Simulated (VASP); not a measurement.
# Ca (R-3m) in VASP: further runs

Ca is run at these levels: PBEsol; tasks: electric field gradients.

All numbers are computed with VASP 6.6.1; they aren't measurements. Logs are shortened: lines on timing, memory, paths and dates and some standing lists are left out, and cuts for length are marked.

## 1. The cell of the first run

The structure is trigonal, space group R-3m (No. 166). The conventional cell has a = 3.932 Å, b = 3.932 Å, c = 9.776 Å, α = 90.00°, β = 90.00°, γ = 120.00°. Ca (site symmetry -3m) has 12 Ca at 3.93 to 3.97 Å within 5.2 Å.

## 2. Electric field gradients, PBEsol (equal xy, yz and zx shear strains of +1 %)

Contents of INCAR:

```
SYSTEM = Ca
ALGO = Normal
EDIFF = 1E-8
ENCUT = 400
GGA = PS
GGA_COMPAT = .FALSE.
ISIF = 2
ISMEAR = -1
LASPH = .TRUE.
LCHARG = .FALSE.
LEFG = .TRUE.
LREAL = .FALSE.
LWAVE = .FALSE.
NBANDS = 11
NELM = 120
PREC = Accurate
SIGMA = 0.05
```

Contents of KPOINTS:

```
k-points
0
G
  11 11 11
  0 0 0
```

Contents of POSCAR:

```
Ca
1.0
    0.0279420000      2.8081710000      2.8081710000
    2.8081710000      0.0279420000      2.8081710000
    2.8081710000      2.8081710000      0.0279420000
Ca
1
Direct
    0.0000000000      0.0000000000      0.0000000000
```

Potentials or basis: VASP PAW PBE potentials, release 64 (Ca_sv).

On the command line:

```
$ cat potpaw_PBE.64/Ca_sv/POTCAR > POTCAR
$ mpirun -np 1 vasp_std > vasp.out
```

OUTCAR:

```text
SYSTEM = Ca
   EDIFF = 1E-8
   ENCUT = 400
   GGA = PS
   ISIF = 2
   ISMEAR = -1
   LASPH = .TRUE.
   LREAL = .FALSE.
   NELM = 120
   PREC = Accurate

 ion  position               nearest neighbor table
   1  0.000  0.000  0.000-

  LATTYP: Found a trigonal (rhomboedric) cell.
 ALAT       =     3.9714518108
 COS(alpha) =     0.5099250056

  Lattice vectors:

 A1 = (   0.0279420000,   2.8081710000,   2.8081710000)
 A2 = (   2.8081710000,   0.0279420000,   2.8081710000)
 A3 = (   2.8081710000,   2.8081710000,   0.0279420000)

Analysis of symmetry for initial positions (statically):
=====================================================================
 Subroutine PRICEL returns:
 Original cell was already a primitive cell.

 Routine SETGRP: Setting up the symmetry group for a
 trigonal (rhombohedral) supercell.

 Subroutine GETGRP returns: Found 12 space group operations
 (whereof 12 operations were pure point group operations)
 out of a pool of 12 trial point group operations.

The static configuration has the point symmetry D_3d.

Analysis of symmetry for dynamics (positions and initial velocities):
=====================================================================
 Subroutine PRICEL returns:
 Original cell was already a primitive cell.

 Routine SETGRP: Setting up the symmetry group for a
 trigonal (rhombohedral) supercell.

 Subroutine GETGRP returns: Found 12 space group operations
 (whereof 12 operations were pure point group operations)
 out of a pool of 12 trial point group operations.

The dynamic configuration has the point symmetry D_3d.

 Subroutine INISYM returns: Found 12 space group operations
 (whereof 12 operations are pure point group operations),
 and found     1 'primitive' translations

----------------------------------------------------------------------------------------

                                     Primitive cell

  volume of cell :      43.6285

  direct lattice vectors                    reciprocal lattice vectors
     0.027942000  2.808171000  2.808171000    -0.180731604  0.178950997  0.178950997
     2.808171000  0.027942000  2.808171000     0.178950997 -0.180731604  0.178950997
     2.808171000  2.808171000  0.027942000     0.178950997  0.178950997 -0.180731604

  length of vectors
     3.971451811  3.971451811  3.971451811     0.310983652  0.310983652  0.310983652

  position of ions in fractional coordinates (direct lattice)
     0.000000000  0.000000000  0.000000000

  ion indices of the primitive-cell ions
   primitive index   ion index
                 1           1

----------------------------------------------------------------------------------------

 KPOINTS: k-points

Automatic generation of k-mesh.
 Grid dimensions read from file:
 generate k-points for:   11   11   11

 Generating k-lattice:

  Cartesian coordinates                     Fractional coordinates (reciprocal lattice)
    -0.016430146  0.016268272  0.016268272     0.090909091 -0.000000000 -0.000000000
     0.016268272 -0.016430146  0.016268272    -0.000000000  0.090909091 -0.000000000
     0.016268272  0.016268272 -0.016430146    -0.000000000 -0.000000000  0.090909091

  Length of vectors
     0.028271241  0.028271241  0.028271241

  Shift w.r.t. Gamma in fractional coordinates (k-lattice)
     0.000000000  0.000000000  0.000000000

 Subroutine IBZKPT returns following result:
 ===========================================

 Found    146 irreducible k-points:

 Following reciprocal coordinates:
            Coordinates               Weight
  0.000000  0.000000  0.000000      1.000000
  0.090909  0.000000 -0.000000      6.000000
  0.181818 -0.000000  0.000000      6.000000
  0.272727  0.000000  0.000000      6.000000
  0.363636  0.000000  0.000000      6.000000
  0.454545  0.000000  0.000000      6.000000
[... 16 lines left out ...]
 -0.272727  0.181818 -0.000000     12.000000
 -0.181818  0.181818  0.000000      6.000000
 [... further k-points ...]
   k-points           NKPTS =    146   k-points in BZ     NKDIM =    146   number of bands    NBANDS=     11
   number of dos      NEDOS =    301   number of ions     NIONS =      1
   total plane-waves  NPLWV =  21952
   dimension x,y,z NGX =    28 NGY =   28 NGZ =   28
   dimension x,y,z NGXF=    56 NGYF=   56 NGZF=   56
   ions per type =               1
   NGX,Y,Z   is equivalent  to a cutoff of  11.72, 11.72, 11.72 a.u.
   NGXF,Y,Z  is equivalent  to a cutoff of  23.44, 23.44, 23.44 a.u.
 SYSTEM =  Ca
   PREC   = accura    normal or accurate (medium, high low for compatibility)
   ISTART =      0    job   : 0-new  1-cont  2-samecut
   ICHARG =      2    charge: 1-file 2-atom 10-const
   ISPIN  =      1    spin polarized calculation?
   LNONCOLLINEAR =      F non collinear calculations
   LSORBIT =      F    spin-orbit coupling
   LASPH  =      T    aspherical Exc in radial PAW
   ENCUT  =  400.0 eV  29.40 Ry    5.42 a.u.   6.48  6.48  6.48*2*pi/ulx,y,z
   NELM   =    120;   NELMIN=  2; NELMDL= -5     # of ELM steps
   EDIFF  = 0.1E-07   stopping-criterion for ELM
   LREAL  =      F    real-space projection
   EDIFFG = 0.1E-06   stopping-criterion for IOM
   NSW    =      0    number of steps for IOM
   IBRION =     -1    ionic relax: 0-MD 1-quasi-New 2-CG
   NFREE  =      0    steps in history (QN), initial steepest desc. (CG)
   ISIF   =      2    stress and relaxation
   ISYM   =      2    0-nonsym 1-usesym 2-fastsym
   POTIM  = 0.5000    time-step for ionic-motion
   TEBEG  =    0.0;   TEEND  =   0.0 temperature during run
   PSTRESS=    0.0 pullay stress
   NELECT =      10.0000    total number of electrons
   NUPDOWN=      -1.0000    fix difference up-down
   EMIN   =  10.00;   EMAX   =-10.00  energy-range for DOS
   EFERMI =   0.00;   METHOD = LEGACY
   ISMEAR =    -1;   SIGMA  =   0.05  broadening in eV -4-tet -1-fermi 0-gaus
   EFERMI_NEDOS =   21; number of points for ismear=-14 and -15
   IALGO  =     38    algorithm
   IMIX   =      4    mixing-type and parameters
     AMIX     =   0.40;   BMIX     =  1.00
     AMIX_MAG =   1.60;   BMIX_MAG =  1.00
  volume/ion in A,a.u.               =      43.63       294.42
  Fermi-wavevector in a.u.,A,eV,Ry     =   1.001886  1.893289 13.657187  1.003775
  Thomas-Fermi vector in A             =   2.134337
   LORBIT       =      0    0 simple, 1 ext, 2 COOP (PROOUT), +10 PAW based schemes
   GGA     = PS    functional components
   LHFCALC =     F    Hartree Fock is set to
   AEXX    =    0.0000 exact exchange contribution
   IVDW    =     0    specifies the selected vdW correction
   LEPSILON=     F    determine dielectric tensor
   LRPA    =     F    only Hartree local field effects (RPA)
 non-spin polarized calculation
  energy-cutoff  :      400.00
  volume of cell :       43.63
 maximum number of plane-waves:       810
 NGX is ok and might be reduce to    28

 number of electron      10.0000003 magnetization

 Free energy of the ion-electron system (eV)
  ---------------------------------------------------
  ext. energy  EPLUGINS =         0.00000000
  ---------------------------------------------------
  free energy    TOTEN  =        -2.12833171 eV

  energy without entropy =       -2.11722190  energy(sigma->0) =       -2.12277681

 E-fermi :   1.7578     XC(G=0):  -7.7051

 val. band max:        1.7542732950   @ k =  -0.3636  -0.4545   0.2727
 cond. band min:       1.7830326243   @ k =   0.4545   0.0000   0.0000
 fundamental gap:      0.0287593293
 Fermi energy:         1.7578179986

 k-point     1 :       0.0000    0.0000    0.0000
  band No.  band energies     occupation
      1     -40.1580      2.00000
      2     -21.1534      2.00000
      3     -21.1534      2.00000
      4     -21.1529      2.00000
      5      -2.2114      2.00000
      6       3.9820      0.00000
      7       4.0743      0.00000
      8       4.0743      0.00000
      9       5.0823      0.00000
     10       5.0823      0.00000
     11      10.7396      0.00000

 k-point     2 :       0.0909    0.0000   -0.0000
  band No.  band energies     occupation
      1     -40.1571      2.00000
      2     -21.1636      2.00000
      3     -21.1549      2.00000
      4     -21.1543      2.00000
      5      -2.0729      2.00000
      6       3.9127      0.00000
      7       4.0471      0.00000
      8       4.1297      0.00000
      9       5.0357      0.00000
     10       5.0376      0.00000
     11      10.8968      0.00000
[... 295 lines left out ...]
 k-point    24 :      -0.1818    0.1818    0.0000
  band No.  band energies     occupation
      1     -40.1499      2.00000
      2     -21.2245      2.00000
      3     -21.1821      2.00000
      4     -21.1617      2.00000
      5      -0.8142      2.00000
      6       3.0723      0.00000
      7       3.8292      0.00000
      8       4.5062      0.00000
      9       4.5747      0.00000
     10       5.5492      0.00000
     11       9.0362      0.00000

 [... further k-points ...]

------------------------ aborting loop because EDIFF is reached ----------------------------------------

  FORCE on cell =-STRESS in cart. coord.  units (eV):
  Direction    XX          YY          ZZ          XY          YZ          ZX
  --------------------------------------------------------------------------------------
  -------------------------------------------------------------------------------------
  Total       -0.3144287     -0.3144287     -0.3144287     -0.0383832     -0.0383832     -0.0383832
  in kB      -11.5468315    -11.5468315    -11.5468315     -1.4095534     -1.4095534     -1.4095534
  external PRESSURE =     -11.5468315 kB  Pullay stress =       0.0000000 kB

 VOLUME and BASIS-vectors are now :
 -----------------------------------------------------------------------------
  energy-cutoff  :      400.00
  volume of cell :       43.63
      direct lattice vectors                 reciprocal lattice vectors
     0.027942000  2.808171000  2.808171000    -0.180731604  0.178950997  0.178950997
     2.808171000  0.027942000  2.808171000     0.178950997 -0.180731604  0.178950997
     2.808171000  2.808171000  0.027942000     0.178950997  0.178950997 -0.180731604

 POSITION                                       TOTAL-FORCE (eV/Angst)
 -----------------------------------------------------------------------------------
      0.00000      0.00000      0.00000         0.000000      0.000000     -0.000000
 -----------------------------------------------------------------------------------
    total drift:                               -0.000000     -0.000000     -0.000000

  FREE ENERGIE OF THE ION-ELECTRON SYSTEM (eV)
  ---------------------------------------------------
  free  energy   TOTEN  =        -2.1283317102 eV

  energy  without entropy=       -2.1172219036  energy(sigma->0) =       -2.12277681

 Electric field gradients (V/A^2)
---------------------------------------------------------------------
 ion       V_xx      V_yy      V_zz      V_xy      V_xz      V_yz
---------------------------------------------------------------------
   1      -0.000     0.000     0.000    -0.705    -0.705    -0.705
---------------------------------------------------------------------

 Electric field gradients after diagonalization (V/A^2)
 (convention: |V_zz| > |V_xx| > |V_yy|)
----------------------------------------------------------------------
 ion       V_xx      V_yy      V_zz     asymmetry (V_yy - V_xx)/ V_zz
----------------------------------------------------------------------
   1       0.705     0.705    -1.411       0.000
----------------------------------------------------------------------

           NMR quadrupolar parameters

 Cq : quadrupolar parameter    Cq=e*Q*V_zz/h
 eta: asymmetry parameters     (V_yy - V_xx)/ V_zz
 Q  : nuclear electric quadrupole moment in mb (millibarn)
----------------------------------------------------------------------
 ion       Cq(MHz)       eta       Q (mb)
----------------------------------------------------------------------
   1      -0.003       0.000       1.000
----------------------------------------------------------------------
```

Run time: 59 s. Hardware: 1 thread of Intel Xeon 8481C, shared host; peak memory 0.19 GiB.

What came out:

* Free energy: -2.1283 eV
* Pressure: -1.2 GPa
* Band gap on the k mesh: zero (bands 5 and 6 overlap by 0.37 eV)
* Largest electric field gradient by atom: Ca -1.4 V/Å²

Electric field gradients, principal values (V/Å²):
| atom | least | middle | greatest (by size) |
| --- | --- | --- | --- |
| 1 Ca | 0.705 | 0.705 | -1.411 |

Caveat: the cell differs from its parent crystal (equal xy, yz and zx shear strains of +1 %); without QUAD_EFG the Cq values of the log hold for a quadrupole moment of 1 mb, not for the nuclei; the PAW data sets were made with another functional, which shifts forces and pressure a little.

(Part 1 of 2 ends here.)

The gap in the log of VASP goes by the Fermi energy; the results here count the filled bands.